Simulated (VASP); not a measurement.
# InGaP2 (Pmn2_1) in VASP: notebook

InGaP2 is run at these levels: PBE; tasks: single point.

All numbers are computed with VASP 6.6.1; they aren't measurements. Logs are shortened: lines on timing, memory, paths and dates and some standing lists are left out, and cuts for length are marked.

### Step 1. The cell of the first run

It takes space group Pmn2_1 (No. 31, orthorhombic). The conventional cell has a = 4.005 Å, b = 8.050 Å, c = 5.674 Å, α = 90.00°, β = 90.00°, γ = 90.00°. Ga (site symmetry m) has 4 P at 2.36 to 2.40 Å within 3.1 Å. P (site symmetry m) has 3 Ga at 2.37 to 2.40 Å and 1 In at 2.56 Å within 3.1 Å. Within 3.1 Å of P (site symmetry m) lie 1 Ga at 2.36 Å and 3 In at 2.53 to 2.55 Å. Within 3.3 Å of In (site symmetry m) lie 4 P at 2.53 to 2.56 Å.

### Step 2. Single point, PBE

Contents of INCAR:

```
SYSTEM = InGaP2
PREC     = Accurate       ! precision mode
ENCUT    = 500            ! plane-wave cutoff, eV
EDIFF    = 1E-6           ! SCF threshold, eV
ISMEAR   = -1             ! smearing method
SIGMA    = 0.02           ! smearing width, eV
LREAL    = .False.        ! projectors in reciprocal space
LASPH    = .True.         ! aspherical terms in the spheres
NELM     = 120            ! most SCF steps
ALGO     = Normal         ! electronic algorithm
ISIF     = 2              ! what is computed and relaxed
LWAVE    = .False.        ! write WAVECAR
LCHARG   = .False.        ! write CHGCAR
GGA      = PE             ! functional
NBANDS   = 46             ! bands
GGA_COMPAT= .False.
```

Contents of KPOINTS:

```
Automatic mesh
0
Gamma
  6 4 4
  0 0 0
```

Contents of POSCAR:

```
InGaP2
1.0
    4.0046924716      0.0000000000      0.0000000000
    0.0000000000      8.0499577415      0.0000000000
    0.0000000000      0.0000000000      5.6736375240
Ga P In
2 4 2
Direct
    0.0000000000      0.6163395555      0.0026222227
    0.5000000000      0.3836604445      0.5026222227
    0.5000000000      0.6108829474      0.7689540483
    0.0000000000      0.3891170526      0.2689540483
    0.5000000000      0.1379008084      0.7285145246
    0.0000000000      0.8620991916      0.2285145246
    0.0000000000      0.1343154238     -0.0000907956
    0.5000000000      0.8656845762      0.4999092044
```

Potentials or basis: VASP PAW PBE potentials, release 64 (Ga_d, P, In_d).

The run is started by

```sh
cat potpaw_PBE.64/Ga_d/POTCAR potpaw_PBE.64/P/POTCAR potpaw_PBE.64/In_d/POTCAR > POTCAR
mpirun -np 1 vasp_std > vasp.out
```

OUTCAR:

```text
SYSTEM = InGaP2
   PREC = Accurate
   ENCUT = 500
   EDIFF = 1E-6
   ISMEAR = -1
   LREAL = .False.
   LASPH = .True.
   NELM = 120
   ISIF = 2
   GGA = PE

 ion  position               nearest neighbor table
   1  0.000  0.616  0.003-   6 2.36   4 2.37   3 2.40   3 2.40
   2  0.500  0.384  0.503-   5 2.36   3 2.37   4 2.40   4 2.40
   3  0.500  0.611  0.769-   2 2.37   1 2.40   1 2.40   8 2.56
   4  0.000  0.389  0.269-   1 2.37   2 2.40   2 2.40   7 2.56
   5  0.500  0.138  0.729-   2 2.36   7 2.53   7 2.53   8 2.55
   6  0.000  0.862  0.229-   1 2.36   8 2.53   8 2.53   7 2.55
   7  0.000  0.134  1.000-   5 2.53   5 2.53   6 2.55   4 2.56
   8  0.500  0.866  0.500-   6 2.53   6 2.53   5 2.55   3 2.56

  LATTYP: Found a simple orthorhombic cell.
 ALAT       =     4.0046924716
 B/A-ratio  =     1.4167473693
 C/A-ratio  =     2.0101313143

  Lattice vectors:

 A1 = (  -4.0046924716,   0.0000000000,   0.0000000000)
 A2 = (   0.0000000000,   0.0000000000,   5.6736375240)
 A3 = (   0.0000000000,   8.0499577415,   0.0000000000)

Analysis of symmetry for initial positions (statically):
=====================================================================
 Subroutine PRICEL returns:
 Original cell was already a primitive cell.

 Routine SETGRP: Setting up the symmetry group for a
 simple orthorhombic supercell.

 Subroutine GETGRP returns: Found  4 space group operations
 (whereof  2 operations were pure point group operations)
 out of a pool of  8 trial point group operations.

The static configuration has the point symmetry C_1h.
 The point group associated with its full space group is C_2v.

Analysis of symmetry for dynamics (positions and initial velocities):
=====================================================================
 Subroutine PRICEL returns:
 Original cell was already a primitive cell.

 Routine SETGRP: Setting up the symmetry group for a
 simple orthorhombic supercell.

 Subroutine GETGRP returns: Found  4 space group operations
 (whereof  2 operations were pure point group operations)
 out of a pool of  8 trial point group operations.

The dynamic configuration has the point symmetry C_1h.
 The point group associated with its full space group is C_2v.

 Subroutine INISYM returns: Found  4 space group operations
 (whereof  2 operations are pure point group operations),
 and found     1 'primitive' translations

----------------------------------------------------------------------------------------

                                     Primitive cell

  volume of cell :     182.9045

  direct lattice vectors                    reciprocal lattice vectors
     4.004692472  0.000000000  0.000000000     0.249707064  0.000000000  0.000000000
     0.000000000  8.049957742  0.000000000     0.000000000  0.124224255  0.000000000
     0.000000000  0.000000000  5.673637524     0.000000000  0.000000000  0.176253769

  length of vectors
     4.004692472  8.049957742  5.673637524     0.249707064  0.124224255  0.176253769

  position of ions in fractional coordinates (direct lattice)
     0.000000000  0.616339555  0.002622223
     0.500000000  0.383660445  0.502622223
     0.500000000  0.610882947  0.768954048
     0.000000000  0.389117053  0.268954048
     0.500000000  0.137900808  0.728514525
     0.000000000  0.862099192  0.228514525
     0.000000000  0.134315424  0.999909204
     0.500000000  0.865684576  0.499909204

  ion indices of the primitive-cell ions
   primitive index   ion index
                 1           1
                 2           2
                 3           3
                 4           4
                 5           5
                 6           6
                 7           7
                 8           8

----------------------------------------------------------------------------------------

 KPOINTS: Automatic mesh

Automatic generation of k-mesh.
 Grid dimensions read from file:
 generate k-points for:    6    4    4

 Generating k-lattice:

  Cartesian coordinates                     Fractional coordinates (reciprocal lattice)
     0.041617844  0.000000000  0.000000000     0.166666667  0.000000000  0.000000000
     0.000000000  0.031056064  0.000000000     0.000000000  0.250000000  0.000000000
     0.000000000  0.000000000  0.044063442     0.000000000  0.000000000  0.250000000

  Length of vectors
     0.041617844  0.031056064  0.044063442

  Shift w.r.t. Gamma in fractional coordinates (k-lattice)
     0.000000000  0.000000000  0.000000000

 Subroutine IBZKPT returns following result:
 ===========================================

 Found     36 irreducible k-points:

 Following reciprocal coordinates:
            Coordinates               Weight
  0.000000  0.000000  0.000000      1.000000
  0.166667  0.000000  0.000000      2.000000
  0.333333  0.000000  0.000000      2.000000
  0.500000  0.000000  0.000000      1.000000
  0.000000  0.250000  0.000000      2.000000
  0.166667  0.250000  0.000000      4.000000
[... 16 lines left out ...]
  0.333333  0.500000  0.250000      4.000000
  0.500000  0.500000  0.250000      2.000000
 [... further k-points ...]
   k-points           NKPTS =     36   k-points in BZ     NKDIM =     36   number of bands    NBANDS=     46
   number of dos      NEDOS =    301   number of ions     NIONS =      8
   total plane-waves  NPLWV =  75600
   dimension x,y,z NGX =    30 NGY =   60 NGZ =   42
   dimension x,y,z NGXF=    60 NGYF=  120 NGZF=   84
   ions per type =               2   4   2
   NGX,Y,Z   is equivalent  to a cutoff of  12.45, 12.39, 12.31 a.u.
   NGXF,Y,Z  is equivalent  to a cutoff of  24.91, 24.78, 24.61 a.u.
 SYSTEM =  InGaP2
   PREC   = accura    normal or accurate (medium, high low for compatibility)
   ISTART =      0    job   : 0-new  1-cont  2-samecut
   ICHARG =      2    charge: 1-file 2-atom 10-const
   ISPIN  =      1    spin polarized calculation?
   LNONCOLLINEAR =      F non collinear calculations
   LSORBIT =      F    spin-orbit coupling
   LASPH  =      T    aspherical Exc in radial PAW
   ENCUT  =  500.0 eV  36.75 Ry    6.06 a.u.   7.30 14.68 10.34*2*pi/ulx,y,z
   NELM   =    120;   NELMIN=  2; NELMDL= -5     # of ELM steps
   EDIFF  = 0.1E-05   stopping-criterion for ELM
   LREAL  =      F    real-space projection
   EDIFFG = 0.1E-04   stopping-criterion for IOM
   NSW    =      0    number of steps for IOM
   IBRION =     -1    ionic relax: 0-MD 1-quasi-New 2-CG
   NFREE  =      0    steps in history (QN), initial steepest desc. (CG)
   ISIF   =      2    stress and relaxation
   ISYM   =      2    0-nonsym 1-usesym 2-fastsym
   POTIM  = 0.5000    time-step for ionic-motion
   TEBEG  =    0.0;   TEEND  =   0.0 temperature during run
   PSTRESS=    0.0 pullay stress
   NELECT =      72.0000    total number of electrons
   NUPDOWN=      -1.0000    fix difference up-down
   EMIN   =  10.00;   EMAX   =-10.00  energy-range for DOS
   EFERMI =   0.00;   METHOD = LEGACY
   ISMEAR =    -1;   SIGMA  =   0.02  broadening in eV -4-tet -1-fermi 0-gaus
   EFERMI_NEDOS =   21; number of points for ismear=-14 and -15
   IALGO  =     38    algorithm
   IMIX   =      4    mixing-type and parameters
     AMIX     =   0.40;   BMIX     =  1.00
     AMIX_MAG =   1.60;   BMIX_MAG =  1.00
  volume/ion in A,a.u.               =      22.86       154.29
  Fermi-wavevector in a.u.,A,eV,Ry     =   1.199806  2.267304 19.586041  1.439533
  Thomas-Fermi vector in A             =   2.335658
   LORBIT       =      0    0 simple, 1 ext, 2 COOP (PROOUT), +10 PAW based schemes
   GGA     = PE    functional components
   LHFCALC =     F    Hartree Fock is set to
   AEXX    =    0.0000 exact exchange contribution
   IVDW    =     0    specifies the selected vdW correction
   LEPSILON=     F    determine dielectric tensor
   LRPA    =     F    only Hartree local field effects (RPA)
 non-spin polarized calculation
  energy-cutoff  :      500.00
  volume of cell :      182.90
 maximum number of plane-waves:      4688
 NGX is ok and might be reduce to    30
   NGX = 15   NGY = 29   NGZ = 21

 number of electron      72.0000009 magnetization

 Free energy of the ion-electron system (eV)
  ---------------------------------------------------
  ext. energy  EPLUGINS =         0.00000000
  ---------------------------------------------------
  free energy    TOTEN  =       -34.88335554 eV

  energy without entropy =      -34.88335554  energy(sigma->0) =      -34.88335554

 E-fermi :   5.4002     XC(G=0):  -9.5110

 val. band max:        4.9538414825   @ k =   0.0000   0.0000   0.0000
 cond. band min:       5.9388050183   @ k =   0.0000   0.0000   0.0000
 fundamental gap:      0.9849635358
 Fermi energy:         5.4001701789

 k-point     1 :       0.0000    0.0000    0.0000
  band No.  band energies     occupation
      1      -9.7378      2.00000
      2      -9.7059      2.00000
      3      -9.6933      2.00000
      4      -9.6524      2.00000
      5      -9.6454      2.00000
      6      -9.6234      2.00000
[... 38 lines left out ...]
     45      10.1110      0.00000
     46      10.2815      0.00000

 k-point     2 :       0.1667    0.0000    0.0000
  band No.  band energies     occupation
      1      -9.7339      2.00000
      2      -9.7117      2.00000
      3      -9.6941      2.00000
      4      -9.6572      2.00000
      5      -9.6395      2.00000
      6      -9.6248      2.00000
[... 38 lines left out ...]
     45       9.0979      0.00000
     46       9.6159      0.00000

 k-point     3 :       0.3333    0.0000    0.0000
  band No.  band energies     occupation
      1      -9.7339      2.00000
      2      -9.7265      2.00000
      3      -9.6881      2.00000
      4      -9.6642      2.00000
      5      -9.6304      2.00000
      6      -9.6254      2.00000
[... 1018 lines left out ...]
     45      10.2862      0.00000
     46      10.5487      0.00000

 k-point    24 :       0.5000    0.5000    0.2500
  band No.  band energies     occupation
      1      -9.7290      2.00000
      2      -9.7290      2.00000
      3      -9.6759      2.00000
      4      -9.6759      2.00000
      5      -9.6283      2.00000
      6      -9.6283      2.00000
[... 38 lines left out ...]
     45      11.0330      0.00000
     46      11.0744      0.00000

 [... further k-points ...]
[... 5 lines left out ...]
  --------------------------------------------------------------------------------------
  -------------------------------------------------------------------------------------
  Total        2.2647628      2.2362790      2.2362234      0.0000000      0.0000000      0.0000000
  in kB       19.8385052     19.5889971     19.5885101      0.0000000      0.0000000      0.0000000
  external PRESSURE =      19.6720041 kB  Pullay stress =       0.0000000 kB

 VOLUME and BASIS-vectors are now :
 -----------------------------------------------------------------------------
  energy-cutoff  :      500.00
  volume of cell :      182.90
      direct lattice vectors                 reciprocal lattice vectors
     4.004692472  0.000000000  0.000000000     0.249707064  0.000000000  0.000000000
     0.000000000  8.049957742  0.000000000     0.000000000  0.124224255  0.000000000
     0.000000000  0.000000000  5.673637524     0.000000000  0.000000000  0.176253769

 POSITION                                       TOTAL-FORCE (eV/Angst)
 -----------------------------------------------------------------------------------
      0.00000      4.96151      0.01488         0.000000     -0.007207     -0.026349
      2.00235      3.08845      2.85170         0.000000      0.007207     -0.026349
      2.00235      4.91758      4.36277         0.000000      0.024081      0.004502
      0.00000      3.13238      1.52595         0.000000     -0.024081      0.004502
      2.00235      1.11010      4.13333         0.000000     -0.032531      0.006176
      0.00000      6.93986      1.29651         0.000000      0.032531      0.006176
      0.00000      1.08123      5.67312         0.000000      0.003567      0.015672
      2.00235      6.96872      2.83630         0.000000     -0.003567      0.015672
 -----------------------------------------------------------------------------------
    total drift:                                0.000000      0.000000     -0.000176

  FREE ENERGIE OF THE ION-ELECTRON SYSTEM (eV)
  ---------------------------------------------------
  free  energy   TOTEN  =       -34.8833555373 eV

  energy  without entropy=      -34.8833555373  energy(sigma->0) =      -34.88335554
```

It took 6.7 min on 1 thread of Oxide Virtual Turin-like, shared host; peak memory 0.38 GiB.

Results:

- Free energy: -34.8834 eV
- Pressure: 2.0 GPa
- Largest force: 0.033 eV/Å
- Band gap on the k mesh: 0.98 eV

Forces on the atoms (eV/Å):
```
Ga   0.000 -0.007 -0.026
Ga   0.000  0.007 -0.026
P    0.000  0.024  0.005
P    0.000 -0.024  0.005
P    0.000 -0.033  0.006
P    0.000  0.033  0.006
In   0.000  0.004  0.016
In   0.000 -0.004  0.016
```

Levels at points of the mesh, in eV from the valence-band top:
```csv
k point,band 32,band 33,band 34,band 35,band 36,band 37,band 38,band 39,band 40,band 41
"(0.00, 0.00, 0.00)",-1.23,-1.03,-0.11,-0.10,0.00,0.98,1.49,1.84,2.91,3.25
"(0.50, 0.00, 0.00)",-2.51,-2.47,-2.47,-1.17,-1.17,1.64,1.64,1.99,1.99,2.95
"(0.00, 0.50, 0.00)",-1.86,-1.36,-1.18,-0.47,-0.08,1.75,2.15,2.79,2.81,3.66
"(0.50, 0.50, 0.00)",-2.65,-2.40,-2.40,-2.18,-2.18,2.57,2.57,2.93,2.93,3.17
"(0.00, 0.00, 0.50)",-1.65,-1.07,-1.07,-0.87,-0.87,1.37,1.37,2.38,2.38,3.20
"(0.50, 0.00, 0.50)",-3.18,-1.11,-1.11,-1.08,-1.08,1.42,1.42,4.21,4.21,4.33
"(0.00, 0.50, 0.50)",-1.72,-1.37,-1.37,-0.97,-0.97,2.18,2.18,2.74,2.74,4.05
"(0.50, 0.50, 0.50)",-2.97,-1.85,-1.85,-1.76,-1.76,3.03,3.03,3.21,3.21,4.08
```

Caveat: spin-orbit coupling is left out, which moves the levels of the heavy elements.

### Step 3. Single point, PBE

This run uses another cell than the first one, of 23.52 Å³/atom.

Contents of INCAR:

```
  ALGO = Normal
  EDIFF = 1E-6
  ENCUT = 500
  GGA = PE
  GGA_COMPAT = F
  ISIF = 2
  ISMEAR = -1
  LASPH = T
  LCHARG = F
  LREAL = F
  LWAVE = F
  NBANDS = 46
  NELM = 120
  PREC = Accurate
  SIGMA = 0.02
```

Contents of KPOINTS:

```
k-points
0
Gamma
  6 4 4
```

Contents of POSCAR:

```
InGaP2
1.0
    4.0452059723      0.0000000000      0.0000000000
    0.0000000000      8.1222920202      0.0000000000
    0.0000000000      0.0000000000      5.7258816669
Ga P In
2 4 2
Direct
    0.0000000000      0.6165378573      0.0026617514
    0.5000000000      0.3834621427      0.5026617514
    0.5000000000      0.6113043124      0.7685742413
    0.0000000000      0.3886956876      0.2685742413
    0.5000000000      0.1375502169      0.7292012032
    0.0000000000      0.8624497831      0.2292012032
    0.0000000000      0.1341077068     -0.0004371960
    0.5000000000      0.8658922932      0.4995628040
```

Potentials or basis: VASP PAW PBE potentials, release 64 (Ga_d, P, In_d).

The run is started by

```sh
cat potpaw_PBE.64/Ga_d/POTCAR potpaw_PBE.64/P/POTCAR potpaw_PBE.64/In_d/POTCAR > POTCAR
mpirun -np 1 vasp_std > vasp.out
```

Run time: 5.3 min. Hardware: 1 thread of Oxide Virtual Turin-like, shared host; peak memory 0.38 GiB.

It converged, with:

```yaml
Free_energy: -34.9155 eV
Pressure: 0.0 GPa
Largest_force: 0.003 eV/Å
Band_gap_on_the_k_mesh: 0.81 eV
```

Forces in eV/Å, atoms in the order of the input:
```
Ga   0.000  0.001  0.002
Ga   0.000 -0.001  0.002
P    0.000  0.002 -0.003
P    0.000 -0.002 -0.003
P    0.000 -0.001  0.003
P    0.000  0.001  0.003
In   0.000  0.000 -0.003
In   0.000  0.000 -0.003
```

Levels at points of the mesh, in eV from the valence-band top:
```csv
k point,band 34,band 35,band 36,band 37,band 38,band 39
"(0.00, 0.00, 0.00)",-0.10,-0.09,0.00,0.81,1.54,1.87
"(0.50, 0.00, 0.00)",-2.37,-1.11,-1.11,1.70,1.70,2.01
"(0.00, 0.50, 0.00)",-1.12,-0.45,-0.08,1.77,2.05,2.67
"(0.50, 0.50, 0.00)",-2.29,-2.09,-2.09,2.59,2.59,2.95
"(0.00, 0.00, 0.50)",-1.02,-0.85,-0.85,1.31,1.31,2.38
"(0.50, 0.00, 0.50)",-1.06,-1.03,-1.03,1.36,1.36,4.17
"(0.00, 0.50, 0.50)",-1.33,-0.94,-0.94,2.12,2.12,2.65
"(0.50, 0.50, 0.50)",-1.77,-1.68,-1.68,2.97,2.97,3.14
```

Caveat: spin-orbit coupling is left out, which moves the levels of the heavy elements.
